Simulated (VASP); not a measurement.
Set up this calculation in VASP 6.6.1, as the native input.

- Task: single point
- Functional: PBE
- Potentials or basis: VASP PAW PBE potentials, release 64 (Si, N)
- Cutoff: 520 eV
- k mesh: 6 × 6 × 6
- Occupations: gaussian, width 0.15 eV
- Spin: no spin polarisation
- Dipole correction: no
- Further INCAR settings: ALGO = Normal; EDIFF = 1e-06; NBANDS = 28

The structure of Si8N (a cell with a defect) lies in POSCAR:

```
Si8N
1.0
    4.7218258405      2.7261474201      1.8874557466
   -4.7218258405      2.7261474201      1.8874557466
    0.0000000000     -5.4522948402      1.8874557466
Si N
8 1
Direct
    0.0198044603      0.7179030939      0.5216794332
    0.9801955397      0.2820969061      0.4783205668
    0.7140043589      0.7140043589      0.7140043589
    0.2820969061      0.4783205668      0.9801955397
    0.4783205668      0.9801955397      0.2820969061
    0.7179030939      0.5216794332      0.0198044603
    0.2859956411      0.2859956411      0.2859956411
    0.5216794332      0.0198044603      0.7179030939
    0.3012364272     -0.1449872335     -1.0635288730
```

One way to write it, as run:

INCAR

```
PREC = Accurate
ENCUT = 520
EDIFF = 1E-6
ISMEAR = 0
SIGMA = 0.15
LREAL = False
LASPH = True
NELM = 120
ALGO = Normal
ISIF = 2
LWAVE = False
LCHARG = True
GGA = PE
LELF = True
LVHAR = True
NBANDS = 28
GGA_COMPAT = False
```

KPOINTS

```
regular mesh
0
Gamma
  6 6 6
```

Potentials or basis: VASP PAW PBE potentials, release 64 (Si, N).

Launch:

```sh
$ cat potpaw_PBE.64/Si/POTCAR potpaw_PBE.64/N/POTCAR > POTCAR
$ mpirun -np 1 vasp_std > vasp.out
```

Results of the run:

```json
{
 "Pressure": "4.8 GPa",
 "Largest force": "3.588 eV/Å",
 "Band gap on the k mesh": "zero (an odd number of electrons rules out a gap without spin polarisation)"
}
```

Caveat: an odd number of electrons without spin polarisation forces a metal; a magnetic or distorted state may lie lower.

Run time: 7.6 min on 1 thread of Oxide Virtual Turin-like Processor (shared host), peak memory 0.51 GiB.
